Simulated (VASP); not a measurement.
# TiNiH2 (P2/m) in VASP: a series of runs

The runs below take TiNiH2 through single point, with PBE.

Program: VASP 6.6.1. These are calculated values, not measurements. Logs are shortened: lines on timing, memory, paths and dates and some standing lists are left out, and cuts for length are marked.

**1. The cell of the first run**

Symmetry: P2/m, No. 10, monoclinic system. Conventional cell: a = 4.720 Å, b = 2.849 Å, c = 4.731 Å, α = 90.00°, β = 97.05°, γ = 90.00°. H (site symmetry 2/m) has 2 Ni at 1.65 Å and 4 Ti at 2.13 Å within 2.2 Å. Within 2.4 Å of H (site symmetry 2/m) lie 2 Ni at 1.77 Å and 4 Ti at 2.16 Å and 4 H at 2.36 to 2.37 Å. H (site symmetry 2/m) has 2 Ti at 1.92 Å and 4 Ni at 1.98 Å within 2.5 Å. Within 2.5 Å of H (site symmetry 2/m) lie 2 Ni at 1.91 Å and 4 Ti at 2.11 Å and 2 H at 2.36 Å. Ti (site symmetry m) has 7 H at 1.92 to 2.16 Å within 2.5 Å. Ni (site symmetry m) has 5 H at 1.65 to 1.98 Å within 2.2 Å.

**2. Single point, PBE**

INCAR

```
SYSTEM = TiNiH2
PREC = Accurate ; ENCUT = 600
EDIFF = 1E-6 ; ISMEAR = 0
SIGMA = 0.236 ; LREAL = .False.
LASPH = .True. ; NELM = 120
ALGO = Normal ; ISIF = 2
LWAVE = .False. ; LCHARG = .True.
GGA = PE ; LELF = .True.
LVHAR = .True. ; NBANDS = 34
GGA_COMPAT = .False.
```

KPOINTS

```
regular mesh
0
Gamma
  4 4 6
  0 0 0
```

POSCAR

```
TiNiH2
1.0
    4.7307550000      0.0000000000      0.0000000000
   -0.5792760000      4.6840200000      0.0000000000
    0.0000000000      0.0000000000      2.8487020000
H Ti Ni
4 2 2
Direct
    0.0000000000      0.0000000000      0.0000000000
    0.5000000000      0.0000000000      0.0000000000
    0.0000000000      0.5000000000      0.5000000000
    0.5000000000      0.5000000000      0.0000000000
    0.2740000000      0.2310000000      0.5000000000
    0.7260000000      0.7690000000      0.5000000000
    0.2000000000      0.7360000000      0.0000000000
    0.8000000000      0.2640000000      0.0000000000
```

Potentials or basis: VASP PAW PBE potentials, release 64 (H, Ti_sv, Ni).

Started as:

```console
$ cat potpaw_PBE.64/H/POTCAR potpaw_PBE.64/Ti_sv/POTCAR potpaw_PBE.64/Ni/POTCAR > POTCAR
$ mpirun -np 1 vasp_std > vasp.out
```

OUTCAR:

```text
SYSTEM = TiNiH2
   PREC = Accurate
   ENCUT = 600
   EDIFF = 1E-6
   ISMEAR = 0
   LREAL = .False.
   LASPH = .True.
   NELM = 120
   ISIF = 2
   GGA = PE

 ion  position               nearest neighbor table
   1  0.000  0.000  0.000-   7 1.65   8 1.65
   2  0.500  0.000  0.000-   7 1.77   8 1.77
   3  0.000  0.500  0.500-   7 1.98   8 1.98   7 1.98   8 1.98
   4  0.500  0.500  0.000-   7 1.91   8 1.91
   5  0.274  0.231  0.500-   8 2.68   8 2.68   7 2.72   7 2.72   7 2.83   7 2.83   8 2.85   8 2.85

   6  0.726  0.769  0.500-   7 2.68   7 2.68   8 2.72   8 2.72   8 2.83   8 2.83   7 2.85   7 2.85

   7  0.200  0.736  0.000-   1 1.65   2 1.77   4 1.91   3 1.98   3 1.98   6 2.68   6 2.68   5 2.72
                             5 2.72   8 2.74   5 2.83   5 2.83   6 2.85   6 2.85
   8  0.800  0.264  0.000-   1 1.65   2 1.77   4 1.91   3 1.98   3 1.98   5 2.68   5 2.68   6 2.72
                             6 2.72   7 2.74   6 2.83   6 2.83   5 2.85   5 2.85

  Warning from LATTYP: Monoclinic adjustment (A1->A3, A2->A1, A3->A2)!
  LATTYP: Found a simple monoclinic cell.
 ALAT       =     4.7197038090
 B/A-ratio  =     0.6035764352
 C/A-ratio  =     1.0023415010
 COS(beta)  =    -0.1227356681

  Lattice vectors:

 A1 = (  -0.5792760000,   4.6840200000,   0.0000000000)
 A2 = (   0.0000000000,   0.0000000000,   2.8487020000)
 A3 = (   4.7307550000,   0.0000000000,   0.0000000000)

Analysis of symmetry for initial positions (statically):
=====================================================================
 Subroutine PRICEL returns:
 Original cell was already a primitive cell.

 Routine SETGRP: Setting up the symmetry group for a
 simple monoclinic supercell.

 Subroutine GETGRP returns: Found  4 space group operations
 (whereof  4 operations were pure point group operations)
 out of a pool of  4 trial point group operations.

The static configuration has the point symmetry C_2h.

Analysis of symmetry for dynamics (positions and initial velocities):
=====================================================================
 Subroutine PRICEL returns:
 Original cell was already a primitive cell.

 Routine SETGRP: Setting up the symmetry group for a
 simple monoclinic supercell.

 Subroutine GETGRP returns: Found  4 space group operations
 (whereof  4 operations were pure point group operations)
 out of a pool of  4 trial point group operations.

The dynamic configuration has the point symmetry C_2h.

 Subroutine INISYM returns: Found  4 space group operations
[... 115 lines left out ...]
   ISIF   =      2    stress and relaxation
   ISYM   =      2    0-nonsym 1-usesym 2-fastsym
   POTIM  = 0.5000    time-step for ionic-motion
   TEBEG  =    0.0;   TEEND  =   0.0 temperature during run
   PSTRESS=    0.0 pullay stress
   NELECT =      48.0000    total number of electrons
   NUPDOWN=      -1.0000    fix difference up-down
   EMIN   =  10.00;   EMAX   =-10.00  energy-range for DOS
   EFERMI =   0.00;   METHOD = LEGACY
   ISMEAR =     0;   SIGMA  =   0.24  broadening in eV -4-tet -1-fermi 0-gaus
   EFERMI_NEDOS =   21; number of points for ismear=-14 and -15
   IALGO  =     38    algorithm
   IMIX   =      4    mixing-type and parameters
     AMIX     =   0.40;   BMIX     =  1.00
     AMIX_MAG =   1.60;   BMIX_MAG =  1.00
  volume/ion in A,a.u.               =       7.89        53.25
  Fermi-wavevector in a.u.,A,eV,Ry     =   1.494250  2.823722 30.378845  2.232782
  Thomas-Fermi vector in A             =   2.606547
   LORBIT       =      0    0 simple, 1 ext, 2 COOP (PROOUT), +10 PAW based schemes
   GGA     = PE    functional components
   LHFCALC =     F    Hartree Fock is set to
   AEXX    =    0.0000 exact exchange contribution
   IVDW    =     0    specifies the selected vdW correction
   LEPSILON=     F    determine dielectric tensor
   LRPA    =     F    only Hartree local field effects (RPA)
 non-spin polarized calculation
 Gauss-broadening in eV      SIGMA  =   0.24
  energy-cutoff  :      600.00
  volume of cell :       63.12
 maximum number of plane-waves:      2120
 NGX is ok and might be reduce to    40
   NGX = 19   NGY = 19   NGZ = 11

 number of electron      47.9999988 magnetization

 Free energy of the ion-electron system (eV)
  ---------------------------------------------------
  ext. energy  EPLUGINS =         0.00000000
  ---------------------------------------------------
  free energy    TOTEN  =       -42.56008620 eV

  energy without entropy =      -42.39991359  energy(sigma->0) =      -42.47999990

 E-fermi :   8.9257     XC(G=0): -12.3248

 val. band max:        8.9248295157   @ k =   0.0000   0.2500   0.3333
 cond. band min:       8.9292540194   @ k =   0.2500   0.5000   0.1667
 fundamental gap:      0.0044245037
 Fermi energy:         8.9257022591

 k-point     1 :       0.0000    0.0000    0.0000
  band No.  band energies     occupation
      1     -48.1252      2.00000
      2     -48.1007      2.00000
      3     -24.5239      2.00000
      4     -24.4849      2.00000
      5     -24.4107      2.00000
      6     -24.3346      2.00000
[... 877 lines left out ...]
     33      13.6328      0.00000
     34      14.0137      0.00000

 [... further k-points ...]

------------------------ aborting loop because EDIFF is reached ----------------------------------------

  FORCE on cell =-STRESS in cart. coord.  units (eV):
  Direction    XX          YY          ZZ          XY          YZ          ZX
  --------------------------------------------------------------------------------------
  -------------------------------------------------------------------------------------
  Total       -0.3159546     -0.6706021     -2.1710157     -1.7360274      0.0000000      0.0000000
  in kB       -8.0193479    -17.0207736    -55.1032645    -44.0626840      0.0000000      0.0000000
  external PRESSURE =     -26.7144620 kB  Pullay stress =       0.0000000 kB

 VOLUME and BASIS-vectors are now :
 -----------------------------------------------------------------------------
  energy-cutoff  :      600.00
  volume of cell :       63.12
      direct lattice vectors                 reciprocal lattice vectors
     4.730755000  0.000000000  0.000000000     0.211382750  0.026141851  0.000000000
    -0.579276000  4.684020000  0.000000000     0.000000000  0.213491830  0.000000000
     0.000000000  0.000000000  2.848702000     0.000000000  0.000000000  0.351037069

 POSITION                                       TOTAL-FORCE (eV/Angst)
 -----------------------------------------------------------------------------------
      0.00000      0.00000      0.00000         0.000000      0.000000      0.000000
      2.36538      0.00000      0.00000        -0.000000      0.000000      0.000000
     -0.28964      2.34201      1.42435        -0.000000      0.000000      0.000000
      2.07574      2.34201      0.00000        -0.000000      0.000000      0.000000
      1.16241      1.08201      1.42435         0.573384      0.105178      0.000000
      2.98906      3.60201      1.42435        -0.573384     -0.105178      0.000000
      0.51980      3.44744      0.00000         0.435362     -1.123337      0.000000
      3.63168      1.23658      0.00000        -0.435362      1.123337      0.000000
 -----------------------------------------------------------------------------------
    total drift:                               -0.000000     -0.000000      0.000000

  FREE ENERGIE OF THE ION-ELECTRON SYSTEM (eV)
  ---------------------------------------------------
  free  energy   TOTEN  =       -42.5600862040 eV

  energy  without entropy=      -42.3999135869  energy(sigma->0) =      -42.47999990
```

It took 97 s on 1 thread of Intel Xeon Platinum 8375C at 2.90GHz (Ice Lake), shared host; peak memory 0.25 GiB.

What came out:

```yaml
Free_energy: -42.5601 eV
Pressure: -2.7 GPa
Largest_force: 1.205 eV/Å
Band_gap_on_the_k_mesh: zero (band 24 reaches 9.30 eV, above the bottom of band 25 at 8.34 eV)
```

Forces on the atoms (eV/Å):
```
H    0.000  0.000  0.000
H    0.000  0.000  0.000
H    0.000  0.000  0.000
H    0.000  0.000  0.000
Ti   0.573  0.105  0.000
Ti  -0.573 -0.105  0.000
Ni   0.435 -1.123  0.000
Ni  -0.435  1.123  0.000
```

Caveat: the k points lie up to 0.37 Å⁻¹ apart; forces of over 1 eV/Å act on the atoms, so gaps and moduli don't describe the material at rest. Spin polarisation is off, so any magnetic state and its effect on volume and gap are missing.

**3. Single point, PBE**

INCAR

```
ALGO = Normal
EDIFF = 1E-6
ENCUT = 600
GGA = PE
GGA_COMPAT = F
ISIF = 2
ISMEAR = 0
LASPH = T
LCHARG = T
LELF = T
LREAL = F
LVHAR = T
LWAVE = F
NBANDS = 34
NELM = 120
PREC = Accurate
SIGMA = 0.236
```

KPOINTS

```
Automatic mesh
0
Gamma
  4 4 6
  0.5 0.5 0.5
```

POSCAR is that of step 2.

Potentials or basis: VASP PAW PBE potentials, release 64 (H, Ti_sv, Ni).

Started as:

```console
$ cat potpaw_PBE.64/H/POTCAR potpaw_PBE.64/Ti_sv/POTCAR potpaw_PBE.64/Ni/POTCAR > POTCAR
$ mpirun -np 1 vasp_std > vasp.out
```

OUTCAR:

```text
EDIFF = 1E-6
   ENCUT = 600
   GGA = PE
   ISIF = 2
   ISMEAR = 0
   LASPH = T
   LREAL = F
   NELM = 120
   PREC = Accurate

 ion  position               nearest neighbor table
   1  0.000  0.000  0.000-   7 1.65   8 1.65
   2  0.500  0.000  0.000-   7 1.77   8 1.77
   3  0.000  0.500  0.500-   7 1.98   8 1.98   7 1.98   8 1.98
   4  0.500  0.500  0.000-   7 1.91   8 1.91
   5  0.274  0.231  0.500-   8 2.68   8 2.68   7 2.72   7 2.72   7 2.83   7 2.83   8 2.85   8 2.85

   6  0.726  0.769  0.500-   7 2.68   7 2.68   8 2.72   8 2.72   8 2.83   8 2.83   7 2.85   7 2.85

[... 1105 lines left out ...]
  Total       -0.1739463     -0.6217880     -2.3464837     -1.7324987      0.0000000      0.0000000
  in kB       -4.4149890    -15.7818058    -59.5568766    -43.9731189      0.0000000      0.0000000
  external PRESSURE =     -26.5845571 kB  Pullay stress =       0.0000000 kB

 VOLUME and BASIS-vectors are now :
 -----------------------------------------------------------------------------
  energy-cutoff  :      600.00
  volume of cell :       63.12
      direct lattice vectors                 reciprocal lattice vectors
     4.730755000  0.000000000  0.000000000     0.211382750  0.026141851  0.000000000
    -0.579276000  4.684020000  0.000000000     0.000000000  0.213491830  0.000000000
     0.000000000  0.000000000  2.848702000     0.000000000  0.000000000  0.351037069

 POSITION                                       TOTAL-FORCE (eV/Angst)
 -----------------------------------------------------------------------------------
      0.00000      0.00000      0.00000        -0.000000      0.000000      0.000000
      2.36538      0.00000      0.00000        -0.000000      0.000000      0.000000
     -0.28964      2.34201      1.42435        -0.000000      0.000000      0.000000
      2.07574      2.34201      0.00000        -0.000000      0.000000      0.000000
      1.16241      1.08201      1.42435         0.595273      0.091934     -0.000000
      2.98906      3.60201      1.42435        -0.595273     -0.091934      0.000000
      0.51980      3.44744      0.00000         0.387720     -1.155248      0.000000
      3.63168      1.23658      0.00000        -0.387720      1.155248      0.000000
 -----------------------------------------------------------------------------------
    total drift:                               -0.000000     -0.000000      0.000000

  FREE ENERGIE OF THE ION-ELECTRON SYSTEM (eV)
  ---------------------------------------------------
  free  energy   TOTEN  =       -42.5773024355 eV

  energy  without entropy=      -42.4421059570  energy(sigma->0) =      -42.50970420
```

Run time: 55 s. Hardware: 1 thread of Intel Xeon Platinum 8375C at 2.90GHz (Ice Lake), shared host; peak memory 0.22 GiB.

Results:

```
Free energy            : -42.5773 eV
Pressure               : -2.7 GPa
Largest force          : 1.219 eV/Å
Band gap on the k mesh : zero (band 24 reaches 9.17 eV, above the bottom of band 25 at 8.53 eV)
```

Forces on the atoms (eV/Å):
```
H    0.000  0.000  0.000
H    0.000  0.000  0.000
H    0.000  0.000  0.000
H    0.000  0.000  0.000
Ti   0.595  0.092  0.000
Ti  -0.595 -0.092  0.000
Ni   0.388 -1.155  0.000
Ni  -0.388  1.155  0.000
```

Levels at points of the mesh, in eV from the Fermi level:
```
           k point  band 20  band 21  band 22  band 23  band 24  band 25  band 26  band 27  band 28  band 29
(0.12, 0.12, 0.08)    -1.79    -1.66    -1.28    -0.32    -0.20    -0.13     0.84     1.82     1.89     2.03
```

Caveat: the k points lie up to 0.37 Å⁻¹ apart; forces of over 1 eV/Å act on the atoms, so gaps and moduli don't describe the material at rest.
